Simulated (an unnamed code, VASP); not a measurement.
# LiF: VASP beside the unnamed code

Contents of INCAR:

```
  PREC = Accurate
  ENCUT = 520
  EDIFF = 1E-6
  ISMEAR = 0
  SIGMA = 0.1
  LREAL = F
  LASPH = T
  NELM = 80
  ALGO = Normal
  ISIF = 2
  LWAVE = F
  LCHARG = F
  GGA = PE
  NBANDS = 30
```

KPOINTS

```
Automatic mesh
0
Gamma
  4 4 4
```

The input POSCAR:

```
LiF
1.0
    0.0000000000      0.0000000000      4.0366216057
   -3.3085077793      3.3085077793      2.0183108029
   -3.3085077793     -3.3085077793      2.0183108029
Li F
4 4
Direct
    0.6463680574      0.2072638851      0.5000000000
    0.1463680574      0.5000000000      0.2072638851
    0.8536319426      0.5000000000      0.7927361149
    0.3536319426      0.7927361149      0.5000000000
    0.1502575512      0.1994848976      0.5000000000
    0.8497424488      0.8005151024      0.5000000000
    0.6502575512      0.5000000000      0.1994848976
    0.3497424488      0.5000000000      0.8005151024
```

Input for the unnamed code:

```yaml
crystal:
  lattice:
    - [0.0, 0.0, 4.0366216057]
    - [-3.3085077793, 3.3085077793, 2.0183108029]
    - [-3.3085077793, -3.3085077793, 2.0183108029]
  atoms:
    - { symbol: Li, position: [0.6463680574, 0.2072638851, 0.5] }
    - { symbol: Li, position: [0.1463680574, 0.5, 0.2072638851] }
    - { symbol: Li, position: [0.8536319426, 0.5, 0.7927361149] }
    - { symbol: Li, position: [0.3536319426, 0.7927361149, 0.5] }
    - { symbol: F, position: [0.1502575512, 0.1994848976, 0.5] }
    - { symbol: F, position: [0.8497424488, 0.8005151024, 0.5] }
    - { symbol: F, position: [0.6502575512, 0.5, 0.1994848976] }
    - { symbol: F, position: [0.3497424488, 0.5, 0.8005151024] }
basis:
  ecutwfc: 420
kpoints:
  mp_grid: { grid: [4, 4, 4] }
hamiltonian:
  xc: pbe
scf:
  occupations: { method: gaussian, width: 0.1 }
  lower_state_search: "off"
output:
  forces: true
  stress: true
  eigenvalues: true
```

Alike in both runs: task single point; functional PBE; k mesh 4 × 4 × 4; occupations gaussian, width 0.1 eV; no spin polarisation.

```csv
,VASP,unnamed code
version,VASP 6.6.1,unnamed code
potentials or method,"VASP PAW PBE potentials, release 64 (Li_sv, F)","scalar-relativistic, plane waves, PAW"
plane-wave cutoff (eV),520,420
valence electrons in the cell,40,40
```

The unnamed code gave:

| Property | Result |
| --- | --- |
| gap on the k mesh at the Fermi level (eV) | 6.91 |
| least direct gap on the mesh (eV) | 6.91 |

Question: Estimate VASP's values.

Answer: gap on the k mesh at the Fermi level (eV): 6.90; least direct gap on the mesh (eV): 6.90.

The k mesh is coarse, so the values compare programs but aren't converged. Noted on VASP's run: the cutoff is under 1.25 times that of the potentials, so the pressure is a little rough.

Time and hardware:

- unnamed code: 1.7 s of wall time on 1 thread of an Arm Neoverse V1, started by `dft run input.yaml --threads 1 --pin off --max-ram 2560MiB --backend cpu --events-out ev --progress --plain --runs-dir out`.

Each run was timed once on a shared host, so it is rough. A run may also have computed things that aren't shown. The unnamed code was a development build. These times show the scale of the cost.
